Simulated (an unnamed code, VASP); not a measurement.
**One calculation of In3Cu, two programs**

```
In Cu
1.0
     4.08701    0.00000    0.00000
     0.00000    4.08701    0.00000
     0.00000    0.00000    5.41853
In Cu
3 1
Direct
  0.50000 0.00000 0.53714
  0.00000 0.50000 0.53714
  0.00000 0.00000 0.21044
  0.00000 0.00000 0.69185
```

Alike in both runs: task relaxation of cell and atoms; functional PBE; k mesh 4 × 4 × 4; occupations gaussian, width 0.1 eV; no spin polarisation.

|  | VASP | unnamed code |
| --- | --- | --- |
| version | VASP 6.6.1 | unnamed code |
| potentials or method | VASP PAW PBE potentials, release 64 (In_d, Cu), cutoff 600 eV | scalar-relativistic, plane waves, PAW |
| valence electrons in the cell | 50 | 58 |

```csv
,VASP,unnamed code,unnamed code less VASP
"gap on the k mesh at the Fermi level, each at its own relaxed structure (eV)",none,none,-
relaxed volume (Å³/atom),33.22,33.23,+0.017
relaxed cell length with the largest relative difference (Å),5.150,5.105,-0.0457
```

A gap of «none» marks a metal or a gap that the smearing closes. VASP's potentials hold 50 valence electrons a cell and the unnamed code's 58, so a difference there can come from the potentials and not from the codes.

The k mesh is coarse, so the values compare programs but aren't converged. Noted on VASP's run: the volume moved by over 15 %.

How long it took:

- unnamed code: 123 s of wall time on 1 thread of an Arm Neoverse V1, started by `dft run input.yaml --threads 1 --pin off --max-ram 2560MiB --backend cpu --events-out ev --progress --plain --runs-dir out`.

Each run was timed once on a host shared with other jobs, which can slow it. The unnamed code's time covers its whole relaxation, of 15 steps. The unnamed code was a development build. These times show the scale of the cost.
